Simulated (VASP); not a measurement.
# Au (a cell with a defect) in VASP: a series of runs

Runs on Au (a cell with a defect). Level: PBE. Tasks: single point.

Program: VASP 6.6.1. These are calculated values, not measurements. Logs are shortened: lines on timing, memory, paths and dates and some standing lists are left out, and cuts for length are marked.

## 1. The cell of the first run

The cell holds a defect, 15 atoms: a = 7.219 Å, b = 7.219 Å, c = 7.219 Å, α = 109.47°, β = 109.47°, γ = 109.47°.

## 2. Single point, PBE

INCAR

```
PREC = Accurate ; ENCUT = 400
EDIFF = 1E-6 ; ISMEAR = -1
SIGMA = 0.5 ; LREAL = False
LASPH = True ; NELM = 120
ALGO = Normal ; ISIF = 2
LWAVE = False ; LCHARG = False
GGA = PE ; NBANDS = 96
GGA_COMPAT = False
```

KPOINTS

```
Automatic mesh
0
Gamma
  3 3 3
```

POSCAR

```
Au
1.0
   -4.1681232900      4.1681232900      4.1681232900
    4.1681232900     -4.1681232900      4.1681232900
    4.1681232900      4.1681232900     -4.1681232900
Au
15
Direct
    0.2469559245      0.4933770093      0.2466367969
    0.0007790956      0.2473141284      0.7542576845
    0.0007209120      0.5010116133      0.5004215418
    0.0007185368      0.7548754157      0.2465889822
    0.2468483859      0.0010931105      0.7544001198
    0.2470564137      0.2472244410      0.4929521172
    0.2469582139      0.7549091130      0.0004083803
    0.5007802428      0.0009818247      0.5004897387
    0.4932076133      0.2472011785      0.2467031183
    0.5008689524      0.5010973708      0.0005229406
    0.5084050318      0.7548206095      0.7544044204
    0.7547371679      0.0010881842      0.2466179891
    0.7545180800      0.2471847577      0.0003874167
    0.7545632515      0.5085389401      0.7542323947
    0.7546861487      0.7548941902      0.5082066515
```

Potentials or basis: VASP PAW PBE potentials, release 64 (Au).

Launch:

```console
$ cat potpaw_PBE.64/Au/POTCAR > POTCAR
$ mpirun -np 1 vasp_std > vasp.out
```

OUTCAR:

```text
PREC = Accurate
   ENCUT = 400
   EDIFF = 1E-6
   ISMEAR = -1
   LREAL = False
   LASPH = True
   NELM = 120
   ISIF = 2
   GGA = PE

 ion  position               nearest neighbor table
   1  0.247  0.493  0.247-   2 2.90   9 2.90  13 2.90   6 2.90   3 2.95  10 2.95   8 2.99  15 2.99
                             4 2.99   7 2.99  11 2.99
   2  0.001  0.247  0.754-   5 2.90   1 2.90  13 2.90  15 2.90   8 2.95  10 2.95   3 2.99  14 2.99
                             6 2.99   7 2.99  12 2.99
   3  0.001  0.501  0.500-  15 2.95  12 2.95  14 2.95   7 2.95   1 2.95  13 2.95   5 2.95   6 2.95
                             9 2.99   2 2.99  11 2.99   4 2.99
   4  0.001  0.755  0.247-  12 2.90   6 2.90  14 2.90   7 2.90  10 2.95   8 2.95   3 2.99  15 2.99
                            13 2.99   1 2.99   5 2.99
   5  0.247  0.001  0.754-  15 2.90   7 2.90   2 2.90   9 2.90  10 2.95   3 2.95   6 2.99  13 2.99
                             8 2.99   4 2.99  11 2.99
   6  0.247  0.247  0.493-  12 2.90   4 2.90   9 2.90   1 2.90   8 2.95   3 2.95  10 2.99  14 2.99
                             2 2.99   5 2.99  11 2.99
   7  0.247  0.755  0.000-   5 2.90   9 2.90  14 2.90   4 2.90   3 2.95   8 2.95  11 2.99   2 2.99
                            10 2.99   1 2.99  12 2.99
   8  0.501  0.001  0.500-  13 2.95   6 2.95  15 2.95   2 2.95   9 2.95   4 2.95  11 2.95   7 2.95
                            14 2.99   1 2.99  12 2.99   5 2.99
   9  0.493  0.247  0.247-   7 2.90   5 2.90   6 2.90   1 2.90   8 2.95  10 2.95   3 2.99  14 2.99
                            13 2.99  12 2.99  15 2.99
  10  0.501  0.501  0.001-  11 2.95   4 2.95  14 2.95  12 2.95   5 2.95   1 2.95   9 2.95   2 2.95
                            13 2.99   6 2.99  15 2.99   7 2.99
  11  0.508  0.755  0.754-  12 2.90  13 2.90  14 2.90  15 2.90  10 2.95   8 2.95   7 2.99   3 2.99
                             6 2.99   1 2.99   5 2.99
  12  0.755  0.001  0.247-   4 2.90  11 2.90   6 2.90  13 2.90   3 2.95  10 2.95   2 2.99   9 2.99
                             8 2.99   7 2.99  15 2.99
  13  0.755  0.247  0.000-  12 2.90  11 2.90   2 2.90   1 2.90   8 2.95   3 2.95  10 2.99  14 2.99
                             9 2.99   5 2.99   4 2.99
  14  0.755  0.509  0.754-   4 2.90  15 2.90   7 2.90  11 2.90   3 2.95  10 2.95   2 2.99   8 2.99
                             6 2.99  13 2.99   9 2.99
  15  0.755  0.755  0.508-   5 2.90  14 2.90   2 2.90  11 2.90   3 2.95   8 2.95  10 2.99   4 2.99
                             9 2.99   1 2.99  12 2.99

  LATTYP: Found a body centered cubic cell.
 ALAT       =     8.3362465800

  Lattice vectors:

 A1 = (  -4.1681232900,   4.1681232900,   4.1681232900)
 A2 = (   4.1681232900,  -4.1681232900,   4.1681232900)
 A3 = (   4.1681232900,   4.1681232900,  -4.1681232900)

Analysis of symmetry for initial positions (statically):
=====================================================================
 Subroutine PRICEL returns:
 Original cell was already a primitive cell.

 Routine SETGRP: Setting up the symmetry group for a
 body centered cubic supercell.

 Subroutine GETGRP returns: Found  1 space group operations
 (whereof  1 operations were pure point group operations)
 out of a pool of 48 trial point group operations.

The static configuration has the point symmetry C_1 .

Analysis of symmetry for dynamics (positions and initial velocities):
=====================================================================
 Subroutine PRICEL returns:
 Original cell was already a primitive cell.

 Routine SETGRP: Setting up the symmetry group for a
 body centered cubic supercell.

 Subroutine GETGRP returns: Found  1 space group operations
 (whereof  1 operations were pure point group operations)
 out of a pool of 48 trial point group operations.

The dynamic configuration has the point symmetry C_1 .

 Subroutine INISYM returns: Found  1 space group operations
 (whereof  1 operations are pure point group operations),
 and found     1 'primitive' translations

----------------------------------------------------------------------------------------

                                     Primitive cell

  volume of cell :     289.6554

  direct lattice vectors                    reciprocal lattice vectors
    -4.168123290  4.168123290  4.168123290     0.000000000  0.119958064  0.119958064
     4.168123290 -4.168123290  4.168123290     0.119958064  0.000000000  0.119958064
     4.168123290  4.168123290 -4.168123290     0.119958064  0.119958064  0.000000000

  length of vectors
[... 62 lines left out ...]

 Following reciprocal coordinates:
            Coordinates               Weight
  0.000000  0.000000  0.000000      1.000000
  0.333333  0.000000  0.000000      2.000000
  0.000000  0.333333  0.000000      2.000000
  0.000000  0.000000  0.333333      2.000000
  0.333333  0.000000 -0.333333      2.000000
  0.333333 -0.333333  0.000000      2.000000
  0.000000  0.333333 -0.333333      2.000000
  0.333333  0.333333  0.000000      2.000000
  0.000000  0.333333  0.333333      2.000000
  0.333333  0.000000  0.333333      2.000000
 -0.333333 -0.333333 -0.333333      2.000000
 -0.333333  0.333333  0.333333      2.000000
  0.333333 -0.333333  0.333333      2.000000
  0.333333  0.333333 -0.333333      2.000000
   k-points           NKPTS =     14   k-points in BZ     NKDIM =     14   number of bands    NBANDS=     96
   number of dos      NEDOS =    301   number of ions     NIONS =     15
   total plane-waves  NPLWV = 110592
   dimension x,y,z NGX =    48 NGY =   48 NGZ =   48
   dimension x,y,z NGXF=    96 NGYF=   96 NGZF=   96
   ions per type =              15
   NGX,Y,Z   is equivalent  to a cutoff of  11.05, 11.05, 11.05 a.u.
   NGXF,Y,Z  is equivalent  to a cutoff of  22.11, 22.11, 22.11 a.u.
 SYSTEM =  unknown system
   PREC   = accura    normal or accurate (medium, high low for compatibility)
   ISTART =      0    job   : 0-new  1-cont  2-samecut
   ICHARG =      2    charge: 1-file 2-atom 10-const
   ISPIN  =      1    spin polarized calculation?
   LNONCOLLINEAR =      F non collinear calculations
   LSORBIT =      F    spin-orbit coupling
   LASPH  =      T    aspherical Exc in radial PAW
   ENCUT  =  400.0 eV  29.40 Ry    5.42 a.u.  11.77 11.77 11.77*2*pi/ulx,y,z
   NELM   =    120;   NELMIN=  2; NELMDL= -5     # of ELM steps
   EDIFF  = 0.1E-05   stopping-criterion for ELM
   LREAL  =      F    real-space projection
   EDIFFG = 0.1E-04   stopping-criterion for IOM
   NSW    =      0    number of steps for IOM
   IBRION =     -1    ionic relax: 0-MD 1-quasi-New 2-CG
   NFREE  =      0    steps in history (QN), initial steepest desc. (CG)
   ISIF   =      2    stress and relaxation
   ISYM   =      2    0-nonsym 1-usesym 2-fastsym
   POTIM  = 0.5000    time-step for ionic-motion
   TEBEG  =    0.0;   TEEND  =   0.0 temperature during run
   PSTRESS=    0.0 pullay stress
   NELECT =     165.0000    total number of electrons
   NUPDOWN=      -1.0000    fix difference up-down
   EMIN   =  10.00;   EMAX   =-10.00  energy-range for DOS
   EFERMI =   0.00;   METHOD = LEGACY
   ISMEAR =    -1;   SIGMA  =   0.50  broadening in eV -4-tet -1-fermi 0-gaus
   EFERMI_NEDOS =   21; number of points for ismear=-14 and -15
   IALGO  =     38    algorithm
   IMIX   =      4    mixing-type and parameters
     AMIX     =   0.40;   BMIX     =  1.00
     AMIX_MAG =   1.60;   BMIX_MAG =  1.00
  volume/ion in A,a.u.               =      19.31       130.31
  Fermi-wavevector in a.u.,A,eV,Ry     =   1.357091  2.564530 25.057790  1.841696
  Thomas-Fermi vector in A             =   2.484039
   LORBIT       =      0    0 simple, 1 ext, 2 COOP (PROOUT), +10 PAW based schemes
   GGA     = PE    functional components
   LHFCALC =     F    Hartree Fock is set to
   AEXX    =    0.0000 exact exchange contribution
   IVDW    =     0    specifies the selected vdW correction
   LEPSILON=     F    determine dielectric tensor
   LRPA    =     F    only Hartree local field effects (RPA)
 non-spin polarized calculation
  energy-cutoff  :      400.00
  volume of cell :      289.66
 maximum number of plane-waves:      5281
   NGX = 23   NGY = 23   NGZ = 23

 number of electron     165.0000007 magnetization

 Free energy of the ion-electron system (eV)
  ---------------------------------------------------
  ext. energy  EPLUGINS =         0.00000000
  ---------------------------------------------------
  free energy    TOTEN  =       -49.85327267 eV

  energy without entropy =      -44.88182301  energy(sigma->0) =      -47.36754784

 E-fermi :   7.6287     XC(G=0): -11.9138

 val. band max:        7.5816071549   @ k =   0.0000   0.0000   0.3333
 cond. band min:       8.2554011511   @ k =   0.3333   0.0000  -0.3333
 fundamental gap:      0.6737939961
 Fermi energy:         7.6287127206

 k-point     1 :       0.0000    0.0000    0.0000
  band No.  band energies     occupation
      1      -1.2524      2.00000
      2       1.1657      2.00000
      3       1.4190      1.99999
      4       1.4193      1.99999
      5       1.5247      1.99999
      6       1.5251      1.99999
[... 1347 lines left out ...]
     93      11.7100      0.00057
     94      12.0032      0.00032
 [bands above 94 left out]

------------------------ aborting loop because EDIFF is reached ----------------------------------------

  FORCE on cell =-STRESS in cart. coord.  units (eV):
  Direction    XX          YY          ZZ          XY          YZ          ZX
  --------------------------------------------------------------------------------------
  -------------------------------------------------------------------------------------
  Total       -5.6913881     -5.6870433     -5.6911121      0.0009279      0.0006238      0.0051300
  in kB      -31.4808985    -31.4568663    -31.4793722      0.0051324      0.0034502      0.0283756
  external PRESSURE =     -31.4723790 kB  Pullay stress =       0.0000000 kB

 VOLUME and BASIS-vectors are now :
 -----------------------------------------------------------------------------
  energy-cutoff  :      400.00
  volume of cell :      289.66
      direct lattice vectors                 reciprocal lattice vectors
    -4.168123290  4.168123290  4.168123290     0.000000000  0.119958064  0.119958064
     4.168123290 -4.168123290  4.168123290     0.119958064  0.000000000  0.119958064
     4.168123290  4.168123290 -4.168123290     0.119958064  0.119958064  0.000000000

 POSITION                                       TOTAL-FORCE (eV/Angst)
 -----------------------------------------------------------------------------------
      2.05513      0.00090      2.05779         0.003512      0.000660      0.002871
      4.17143      2.11625     -2.10976        -0.000136     -0.000891      0.001561
      4.17109      0.00055      0.00546        -0.001410      0.000388      0.003022
      4.17123     -2.11561      2.12160        -0.001519      0.006340     -0.001142
      2.12009      4.16877     -2.11098        -0.005339      0.000394      0.004592
      2.05539      2.05398      0.00554         0.002161      0.000343      0.001171
      2.11890     -2.11550      4.17420        -0.001066      0.005377     -0.002591
      0.00288      4.16932      0.00530        -0.002138     -0.000443     -0.002201
      0.00290      2.05367      2.05783         0.001506      0.000911      0.002518
      0.00313      0.00123      4.17414         0.001959      0.000038     -0.002928
      4.17154      2.11736      2.12083        -0.002722     -0.005968      0.000222
     -2.11337      4.16924      2.12244         0.004582     -0.000064     -0.004527
     -2.11301      2.11624      4.17361         0.002543     -0.000774      0.000511
      2.11827      4.16919      2.12103        -0.000868     -0.000889     -0.000960
      2.11914      2.11740      4.17385        -0.001064     -0.005421     -0.002118
 -----------------------------------------------------------------------------------
    total drift:                               -0.000050     -0.000011     -0.000091

  FREE ENERGIE OF THE ION-ELECTRON SYSTEM (eV)
  ---------------------------------------------------
  free  energy   TOTEN  =       -49.8532726662 eV

  energy  without entropy=      -44.8818230098  energy(sigma->0) =      -47.36754784
```

It took 7.6 min on 1 thread of Oxide Virtual Turin-like, shared host; peak memory 0.39 GiB.

Results:

* Free energy: -49.8533 eV
* Pressure: -3.1 GPa
* Largest force: 0.007 eV/Å
* Band gap on the k mesh: zero (an odd number of electrons rules out a gap without spin polarisation)

Forces in eV/Å, atoms in the order of the input:
```
Au   0.004  0.001  0.003
Au   0.000 -0.001  0.002
Au  -0.001  0.000  0.003
Au  -0.002  0.006 -0.001
Au  -0.005  0.000  0.005
Au   0.002  0.000  0.001
Au  -0.001  0.005 -0.003
Au  -0.002  0.000 -0.002
Au   0.002  0.001  0.003
Au   0.002  0.000 -0.003
Au  -0.003 -0.006  0.000
Au   0.005  0.000 -0.005
Au   0.003 -0.001  0.001
Au  -0.001 -0.001 -0.001
Au  -0.001 -0.005 -0.002
```

Caveat: so wide a smearing shifts energies and pressures; spin-orbit coupling is left out, which moves the levels of the heavy elements.

## 3. Single point, PBE

INCAR

```
  PREC = Accurate
  ENCUT = 400
  EDIFF = 1E-6
  ISMEAR = -1
  SIGMA = 0.5
  LREAL = F
  LASPH = T
  NELM = 120
  ALGO = Normal
  ISIF = 2
  LWAVE = F
  LCHARG = T
  GGA = PE
  LELF = T
  LVHAR = T
  NBANDS = 96
  GGA_COMPAT = F
```

KPOINTS

```
regular mesh
0
Gamma
  3 3 3
```

POSCAR

```
Au
1.0
   -4.1681232900      4.1681232900      4.1681232900
    4.1681232900     -4.1681232900      4.1681232900
    4.1681232900      4.1681232900     -4.1681232900
Au
15
Direct
    0.0045516888      0.0076197362      0.0037410122
    0.0048896106      0.2540164785      0.7577900845
    0.0045356144      0.5000140003      0.4960112396
    0.0046703273      0.7461737054      0.2497662443
    0.2507443824      0.0000201530      0.7497137879
    0.2508537841      0.2540182779      0.4961084057
    0.2509100445      0.7463572413      0.0037342945
    0.4970499565     -0.0075204109      0.4961334769
    0.4968294736      0.2538860841      0.2497092642
    0.4972447684      0.5001489531      0.0038002715
    0.4969863787      0.7462472397      0.7424494874
    0.7508562685      0.0000759335      0.2501751814
    0.7583911943      0.2537165833      0.0036887105
    0.7508589075      0.4999416656      0.7498307470
    0.7431519618      0.7462585158      0.4962342417
```

Potentials or basis: VASP PAW PBE potentials, release 64 (Au).

Launch:

```console
$ cat potpaw_PBE.64/Au/POTCAR > POTCAR
$ mpirun -np 1 vasp_std > vasp.out
```

Wall time 8.2 min (1 thread of Oxide Virtual Turin-like, shared host); peak memory 0.38 GiB.

The run converged. Its results:

```
Free energy            : -49.8533 eV
Pressure               : -3.1 GPa
Largest force          : 0.006 eV/Å
Band gap on the k mesh : zero (an odd number of electrons rules out a gap without spin polarisation)
```

Forces in eV/Å, atoms in the order of the input:
```
Au  -0.003  0.000 -0.002
Au  -0.002 -0.004 -0.001
Au   0.003  0.000 -0.002
Au   0.005 -0.001 -0.001
Au   0.001  0.000 -0.001
Au  -0.002  0.003 -0.004
Au  -0.001 -0.002  0.001
Au   0.003  0.000  0.001
Au  -0.002  0.006 -0.001
Au  -0.002 -0.002  0.001
Au   0.001  0.001  0.002
Au  -0.001 -0.001  0.003
Au   0.001 -0.002 -0.001
Au   0.000 -0.001  0.000
Au  -0.002  0.002  0.003
```

Levels at points of the mesh, in eV from the Fermi level:
| k point | band 80 | band 81 | band 82 | band 83 | band 84 | band 85 | band 86 | band 87 |
| --- | --- | --- | --- | --- | --- | --- | --- | --- |
| (0.00, 0.00, 0.00) | -0.55 | -0.55 | -0.27 | -0.27 | -0.26 | -0.22 | -0.22 | -0.22 |

Caveat: so wide a smearing shifts energies and pressures; spin-orbit coupling is left out, which moves the levels of the heavy elements.

The gap in the log of VASP goes by the Fermi energy; the results here count the filled bands.